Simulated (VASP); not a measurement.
# Zr6C7 (an interface model) in VASP: single point with PBEsol+D3(BJ)

Aim: the single point of Zr6C7 (an interface model) with PBEsol+D3(BJ).

Everything below comes from runs of VASP 6.6.1. Logs are shortened: lines on timing, memory, paths and dates and some standing lists are left out, and cuts for length are marked.

## Step 1: The cell of the first run

The cell holds layers of an interface, 26 atoms: a = 6.504 Å, b = 6.504 Å, c = 21.930 Å, α = 90.00°, β = 90.00°, γ = 120.00°.

## Step 2: Single point, PBEsol+D3(BJ)

INCAR

```
  PREC = Accurate
  ENCUT = 520
  EDIFF = 1E-6
  ISMEAR = 1
  SIGMA = 0.1
  LREAL = F
  LASPH = T
  NELM = 120
  ALGO = Normal
  ISIF = 2
  LWAVE = F
  LCHARG = T
  LDIPOL = T
  IDIPOL = 3
  DIPOL = 0.5 0.5 0.544
  GGA = PS
  IVDW = 12
  LELF = T
  LVHAR = T
  LVACPOTAV = T
  NBANDS = 119
  GGA_COMPAT = F
  NELMDL = -8
```

KPOINTS

```
regular mesh
0
Gamma
  4 4 1
```

POSCAR

```
Zr6C7
1.0
    6.1459256273      2.1290110892      0.0000000000
   -4.9167405018      4.2580221784      0.0000000000
    0.0000000000      0.0000000000     21.9298154910
Zr C
12 14
Direct
    0.1666666667      0.3333333333      0.3192001320
    0.1666666667      0.8333333333      0.3192001320
    0.6666666667      0.3333333333      0.3192001320
    0.6666666667      0.8333333333      0.3192001320
    0.3309057052      0.6566832224      0.4258237235
    0.3333333333      0.1666666667      0.4282036546
    0.8433167776      0.6742224828      0.4258237235
    0.8257775172      0.1690942948      0.4258237235
    0.1428770625      0.3102509500      0.5437634583
    0.1897490500      0.8326261125      0.5437634583
    0.6673738875      0.3571229375      0.5437634583
    0.6666666667      0.8333333333      0.5385950038
    0.0960393854      0.1187070242      0.6442354003
    0.2380752298      0.5459917445      0.6405645966
    0.3812929758      0.9773323612      0.6442354003
    0.5226676388      0.4039606146      0.6442354003
    0.6666666667      0.8333333333      0.6435636190
    0.8079165147      0.2619247702      0.6405645966
    0.9540082555      0.6920834853      0.6405645966
    0.1438747887      0.9277913802      0.6467802307
    0.2839165915      0.3561252113      0.6467802307
    0.4295893433      0.7869548346      0.6387781462
    0.5722086198      0.2160834085      0.6467802307
    0.7130451654      0.6426345087      0.6387781462
    0.8573654913      0.0704106567      0.6387781462
    0.0000000000      0.5000000000      0.6372264004
```

Potentials or basis: VASP PAW PBE potentials, release 64 (Zr_sv, C).

Launch:

```sh
> cat potpaw_PBE.64/Zr_sv/POTCAR potpaw_PBE.64/C/POTCAR > POTCAR
> mpirun -np 1 vasp_std > vasp.out
```

OUTCAR:

```text
PREC = Accurate
   ENCUT = 520
   EDIFF = 1E-6
   ISMEAR = 1
   LREAL = F
   LASPH = T
   NELM = 120
   ISIF = 2
   GGA = PS
   IVDW = 12
   NELMDL = -8
 IVDW          = 12

 ion  position               nearest neighbor table
   1  0.167  0.333  0.319-   5 2.96   8 3.03   6 3.04   2 3.25   2 3.25   4 3.25   4 3.25   3 3.25
                             3 3.25
   2  0.167  0.833  0.319-   7 2.96   5 3.03   6 3.04   1 3.25   1 3.25   3 3.25   3 3.25   4 3.25
                             4 3.25
   3  0.667  0.333  0.319-   8 2.96   7 3.03   6 3.04   4 3.25   4 3.25   2 3.25   2 3.25   1 3.25
                             1 3.25
   4  0.667  0.833  0.319-   7 3.01   5 3.01   8 3.01   3 3.25   3 3.25   1 3.25   1 3.25   2 3.25
                             2 3.25
   5  0.331  0.657  0.426-   1 2.96   4 3.01   2 3.03  12 3.11  10 3.15   6 3.20   8 3.23   7 3.23
                             9 3.24   8 3.28   7 3.28   6 3.31
   6  0.333  0.167  0.428-   1 3.04   2 3.04   3 3.04   9 3.16  11 3.16  10 3.16   5 3.20   7 3.20
                             8 3.20   8 3.31   7 3.31   5 3.31
   7  0.843  0.674  0.426-   2 2.96   4 3.01   3 3.03  12 3.11  11 3.15   6 3.20   8 3.23   5 3.23
                            10 3.24   8 3.28   5 3.28   6 3.31
   8  0.826  0.169  0.426-   3 2.96   4 3.01   1 3.03  12 3.11   9 3.15   6 3.20   7 3.23   5 3.23
                            11 3.24   7 3.28   5 3.28   6 3.31
   9  0.143  0.310  0.544-  21 2.40  13 2.47  14 2.51  25 2.71  26 2.78  18 2.94  12 3.10   8 3.15
                             6 3.16   5 3.24  10 3.26  11 3.26  10 3.27  11 3.27  12 3.41
  10  0.190  0.833  0.544-  20 2.40  15 2.47  19 2.51  22 2.71  26 2.78  14 2.94  12 3.10   5 3.15
                             6 3.16   7 3.24   9 3.26  11 3.26   9 3.27  11 3.27  12 3.41
  11  0.667  0.357  0.544-  23 2.40  16 2.47  18 2.51  24 2.71  26 2.78  19 2.94  12 3.10   7 3.15
                             6 3.16   8 3.24   9 3.26  10 3.26  10 3.27   9 3.27  12 3.41
  12  0.667  0.833  0.539-  17 2.30  24 2.61  25 2.61  22 2.61  11 3.10   9 3.10  10 3.10   7 3.11
                             5 3.11   8 3.11  10 3.41   9 3.41  11 3.41
  13  0.096  0.119  0.644-  21 1.41  20 1.42  25 1.43   9 2.47
  14  0.238  0.546  0.641-  21 1.41  26 1.42  22 1.43   9 2.51  10 2.94
  15  0.381  0.977  0.644-  20 1.41  23 1.42  22 1.43  10 2.47
  16  0.523  0.404  0.644-  23 1.41  21 1.42  24 1.43  11 2.47
  17  0.667  0.833  0.644-  24 1.42  25 1.42  22 1.42  12 2.30
  18  0.808  0.262  0.641-  23 1.41  26 1.42  25 1.43  11 2.51   9 2.94
  19  0.954  0.692  0.641-  20 1.41  26 1.42  24 1.43  10 2.51  11 2.94
  20  0.144  0.928  0.647-  15 1.41  19 1.41  13 1.42  10 2.40
  21  0.284  0.356  0.647-  13 1.41  14 1.41  16 1.42   9 2.40
  22  0.430  0.787  0.639-  17 1.42  15 1.43  14 1.43  12 2.61  10 2.71
  23  0.572  0.216  0.647-  16 1.41  18 1.41  15 1.42  11 2.40
  24  0.713  0.643  0.639-  17 1.42  16 1.43  19 1.43  12 2.61  11 2.71
  25  0.857  0.070  0.639-  17 1.42  13 1.43  18 1.43  12 2.61   9 2.71
  26  0.000  0.500  0.637-  19 1.42  18 1.42  14 1.42   9 2.78  10 2.78  11 2.78

  LATTYP: Found a hexagonal cell.
 ALAT       =     6.5042363145
 C/A-ratio  =     3.3716203457

  Lattice vectors:

 A1 = (   6.1459256273,   2.1290110892,   0.0000000000)
 A2 = (  -4.9167405018,   4.2580221784,   0.0000000000)
 A3 = (   0.0000000000,   0.0000000000,  21.9298154910)

Analysis of symmetry for initial positions (statically):
=====================================================================
 Subroutine PRICEL returns:
 Original cell was already a primitive cell.

 Routine SETGRP: Setting up the symmetry group for a
 hexagonal supercell.

 Subroutine GETGRP returns: Found  3 space group operations
 (whereof  1 operations were pure point group operations)
 out of a pool of 24 trial point group operations.

The static configuration has the point symmetry C_1 .
 The point group associated with its full space group is C_3 .

Analysis of symmetry for dynamics (positions and initial velocities):
=====================================================================
 Subroutine PRICEL returns:
 Original cell was already a primitive cell.

 Routine SETGRP: Setting up the symmetry group for a
 hexagonal supercell.

 Subroutine GETGRP returns: Found  3 space group operations
 (whereof  1 operations were pure point group operations)
 out of a pool of 24 trial point group operations.

The dynamic configuration has the point symmetry C_1 .
 The point group associated with its full space group is C_3 .

 Subroutine INISYM returns: Found  3 space group operations
 (whereof  1 operations are pure point group operations),
 and found     1 'primitive' translations

----------------------------------------------------------------------------------------

                                     Primitive cell

  volume of cell :     803.4488

  direct lattice vectors                    reciprocal lattice vectors
     6.145925627  2.129011089  0.000000000     0.116221015  0.134200469  0.000000000
    -4.916740502  4.258022178  0.000000000    -0.058110507  0.167750586  0.000000000
     0.000000000  0.000000000 21.929815491     0.000000000  0.000000000  0.045600019

  length of vectors
     6.504236314  6.504236314 21.929815491     0.177530533  0.177530533  0.045600019

  position of ions in fractional coordinates (direct lattice)
     0.166666667  0.333333333  0.319200132
     0.166666667  0.833333333  0.319200132
     0.666666667  0.333333333  0.319200132
     0.666666667  0.833333333  0.319200132
     0.330905705  0.656683222  0.425823724
     0.333333333  0.166666667  0.428203655
[... 18 lines left out ...]
     0.857365491  0.070410657  0.638778146
     0.000000000  0.500000000  0.637226400

  ion indices of the primitive-cell ions
   primitive index   ion index
                 1           1
                 2           2
                 3           3
                 4           4
                 5           5
                 6           6
[... 18 lines left out ...]
                25          25
                26          26

----------------------------------------------------------------------------------------

 KPOINTS: regular mesh

Automatic generation of k-mesh.
 Grid dimensions read from file:
 generate k-points for:    4    4    1

 Generating k-lattice:

  Cartesian coordinates                     Fractional coordinates (reciprocal lattice)
     0.029055254  0.033550117  0.000000000     0.250000000  0.000000000  0.000000000
    -0.014527627  0.041937646  0.000000000     0.000000000  0.250000000  0.000000000
     0.000000000  0.000000000  0.045600019     0.000000000  0.000000000  1.000000000

  Length of vectors
     0.044382633  0.044382633  0.045600019

  Shift w.r.t. Gamma in fractional coordinates (k-lattice)
     0.000000000  0.000000000  0.000000000

 Subroutine IBZKPT returns following result:
 ===========================================

 Found      4 irreducible k-points:

 Following reciprocal coordinates:
            Coordinates               Weight
  0.000000  0.000000  0.000000      1.000000
  0.250000  0.000000  0.000000      6.000000
  0.500000  0.000000  0.000000      3.000000
  0.250000  0.250000  0.000000      6.000000
   k-points           NKPTS =      4   k-points in BZ     NKDIM =      4   number of bands    NBANDS=    119
   number of dos      NEDOS =    301   number of ions     NIONS =     26
   total plane-waves  NPLWV = 387072
   dimension x,y,z NGX =    48 NGY =   48 NGZ =  168
   dimension x,y,z NGXF=    96 NGYF=   96 NGZF=  336
   ions per type =              12  14
   NGX,Y,Z   is equivalent  to a cutoff of  12.27, 12.27, 12.74 a.u.
   NGXF,Y,Z  is equivalent  to a cutoff of  24.54, 24.54, 25.47 a.u.
 SYSTEM =  unknown system
   PREC   = accura    normal or accurate (medium, high low for compatibility)
   ISTART =      0    job   : 0-new  1-cont  2-samecut
   ICHARG =      2    charge: 1-file 2-atom 10-const
   ISPIN  =      1    spin polarized calculation?
   LNONCOLLINEAR =      F non collinear calculations
   LSORBIT =      F    spin-orbit coupling
   LASPH  =      T    aspherical Exc in radial PAW
   ENCUT  =  520.0 eV  38.22 Ry    6.18 a.u.  12.09 12.09 40.77*2*pi/ulx,y,z
   NELM   =    120;   NELMIN=  2; NELMDL= -8     # of ELM steps
   EDIFF  = 0.1E-05   stopping-criterion for ELM
   LREAL  =      F    real-space projection
   EDIFFG = 0.1E-04   stopping-criterion for IOM
   NSW    =      0    number of steps for IOM
   IBRION =     -1    ionic relax: 0-MD 1-quasi-New 2-CG
   NFREE  =      0    steps in history (QN), initial steepest desc. (CG)
   ISIF   =      2    stress and relaxation
   ISYM   =      2    0-nonsym 1-usesym 2-fastsym
   POTIM  = 0.5000    time-step for ionic-motion
   TEBEG  =    0.0;   TEEND  =   0.0 temperature during run
   PSTRESS=    0.0 pullay stress
   NELECT =     200.0000    total number of electrons
   NUPDOWN=      -1.0000    fix difference up-down
   EMIN   =  10.00;   EMAX   =-10.00  energy-range for DOS
   EFERMI =   0.00;   METHOD = LEGACY
   ISMEAR =     1;   SIGMA  =   0.10  broadening in eV -4-tet -1-fermi 0-gaus
   EFERMI_NEDOS =   21; number of points for ismear=-14 and -15
   IALGO  =     38    algorithm
   IMIX   =      4    mixing-type and parameters
     AMIX     =   0.40;   BMIX     =  1.00
     AMIX_MAG =   1.60;   BMIX_MAG =  1.00
  volume/ion in A,a.u.               =      30.90       208.54
  Fermi-wavevector in a.u.,A,eV,Ry     =   1.029830  1.946096 14.429648  1.060549
  Thomas-Fermi vector in A             =   2.163897
   LORBIT       =      0    0 simple, 1 ext, 2 COOP (PROOUT), +10 PAW based schemes
   GGA     = PS    functional components
   LHFCALC =     F    Hartree Fock is set to
   AEXX    =    0.0000 exact exchange contribution
   IVDW    =    12    specifies the selected vdW correction
   LEPSILON=     F    determine dielectric tensor
   LRPA    =     F    only Hartree local field effects (RPA)
 non-spin polarized calculation
 Methfessel and Paxton  Order N= 1 SIGMA  =   0.10
  energy-cutoff  :      520.00
  volume of cell :      803.45
 maximum number of plane-waves:     21660
   NGX = 25   NGY = 25   NGZ = 81

 dipolmoment           0.000000      0.000000      2.079135 electrons x Angstroem

 number of electron     200.0000004 magnetization

 dipolmoment           0.000000      0.000000     -0.111794 electrons x Angstroem

 Free energy of the ion-electron system (eV)
  ---------------------------------------------------
  ext. energy  EPLUGINS =         0.00000000
  ---------------------------------------------------
  free energy    TOTEN  =      -239.37897569 eV

  energy without entropy =     -239.38378991  energy(sigma->0) =     -239.38058043

 E-fermi :   1.9447     XC(G=0):  -5.8899

 val. band max:        1.9430260188   @ k =   0.5000   0.0000   0.0000
 cond. band min:       1.9977351661   @ k =   0.2500   0.0000   0.0000
 fundamental gap:      0.0547091472
 Fermi energy:         1.9446687029

 k-point     1 :       0.0000    0.0000    0.0000
  band No.  band energies     occupation
      1     -46.8824      2.00000
      2     -46.7966      2.00000
      3     -46.7966      2.00000
      4     -46.7850      2.00000
      5     -46.7806      2.00000
      6     -46.7094      2.00000
[... 104 lines left out ...]
    111       3.1767     -0.00000
    112       3.4233     -0.00000
[... 343 lines left out ...]
    111       3.0691     -0.00000
    112       3.0992     -0.00000
 [bands above 112 left out]

------------------------ aborting loop because EDIFF is reached ----------------------------------------

 Edisp (eV)   -6.34660

 E8    (eV) :    -4.4718

  FORCE on cell =-STRESS in cart. coord.  units (eV):
  Direction    XX          YY          ZZ          XY          YZ          ZX
  --------------------------------------------------------------------------------------
  -------------------------------------------------------------------------------------
  Total      -0.74698    -0.74698     0.39457     0.00000     0.00000     0.00000
  in kB      -1.48956    -1.48956     0.78683     0.00000     0.00000     0.00000
  external pressure =       -0.73 kB  Pullay stress =        0.00 kB

 VOLUME and BASIS-vectors are now :
 -----------------------------------------------------------------------------
  energy-cutoff  :      520.00
  volume of cell :      803.45
      direct lattice vectors                 reciprocal lattice vectors
     6.145925627  2.129011089  0.000000000     0.116221015  0.134200469  0.000000000
    -4.916740502  4.258022178  0.000000000    -0.058110507  0.167750586  0.000000000
     0.000000000  0.000000000 21.929815491     0.000000000  0.000000000  0.045600019

 POSITION                                       TOTAL-FORCE (eV/Angst)
 -----------------------------------------------------------------------------------
     -0.61459      1.77418      7.00000         0.011636     -0.148369      0.000338
     -3.07296      3.90319      7.00000         0.122673      0.084261      0.000338
      2.45837      2.83868      7.00000        -0.134309      0.064107      0.000338
      0.00000      4.96769      7.00000        -0.000000      0.000000     -0.051488
     -1.19502      3.50067      9.33824         0.026313     -0.001927      0.008360
      1.22919      1.41934      9.39043        -0.000000      0.000000      0.003760
[... 18 lines left out ...]
      4.92311      2.12515     14.00829         0.018907      0.002997      0.018093
     -2.45837      2.12901     13.97426        -0.000000      0.000000      0.023660
 -----------------------------------------------------------------------------------
    total drift:                                0.000005     -0.000002      0.000263

  FREE ENERGIE OF THE ION-ELECTRON SYSTEM (eV)
  ---------------------------------------------------
  free  energy   TOTEN  =      -245.7255801915 eV

  energy  without entropy=     -245.7303944069  energy(sigma->0) =     -245.72718493

 vacuum level on the upper side and lower side of the slab         5.710         6.256
```

It took 39 min on 1 thread of Oxide Virtual Turin-like, shared host; peak memory 0.84 GiB.

What came out:

| Item | Value |
| --- | --- |
| Free energy | -245.7256 eV |
| Largest force | 0.149 eV/Å |
| Band gap on the k mesh | zero (bands 100 and 101 overlap by 0.63 eV) |
| Dispersion energy per atom | -0.244 eV |

Forces on the atoms (eV/Å):
```
Zr   0.012 -0.148  0.000
Zr   0.123  0.084  0.000
Zr  -0.134  0.064  0.000
Zr   0.000  0.000 -0.051
Zr   0.026 -0.002  0.008
Zr   0.000  0.000  0.004
Zr  -0.011  0.024  0.008
Zr  -0.015 -0.022  0.008
Zr  -0.042 -0.003 -0.065
Zr   0.023 -0.035 -0.065
Zr   0.018  0.038 -0.065
Zr   0.000  0.000 -0.015
C   -0.019  0.011  0.031
C   -0.023  0.034 -0.001
C    0.000 -0.022  0.031
C    0.020  0.011  0.031
C    0.000  0.000  0.009
C    0.041  0.003 -0.001
C   -0.018 -0.037 -0.001
C   -0.009  0.000  0.019
C    0.005  0.008  0.019
C   -0.012  0.015  0.018
C    0.004 -0.008  0.019
C   -0.007 -0.018  0.018
C    0.019  0.003  0.018
C    0.000  0.000  0.024
```

Levels at points of the mesh, in eV from the Fermi level:
| k point | band 97 | band 98 | band 99 | band 100 | band 101 | band 102 | band 103 | band 104 |
| --- | --- | --- | --- | --- | --- | --- | --- | --- |
| (0.00, 0.00, 0.00) | 0.27 | 0.27 | 0.45 | 0.45 | 0.56 | 0.68 | 0.68 | 0.76 |
| (0.50, 0.00, 0.00) | -0.53 | -0.49 | -0.43 | -0.18 | -0.12 | -0.09 | 0.00 | 0.19 |

Caveat: the PAW data sets were made with another functional, which shifts forces and pressure a little.

The gap in the log of VASP goes by the Fermi energy; the results here count the filled bands.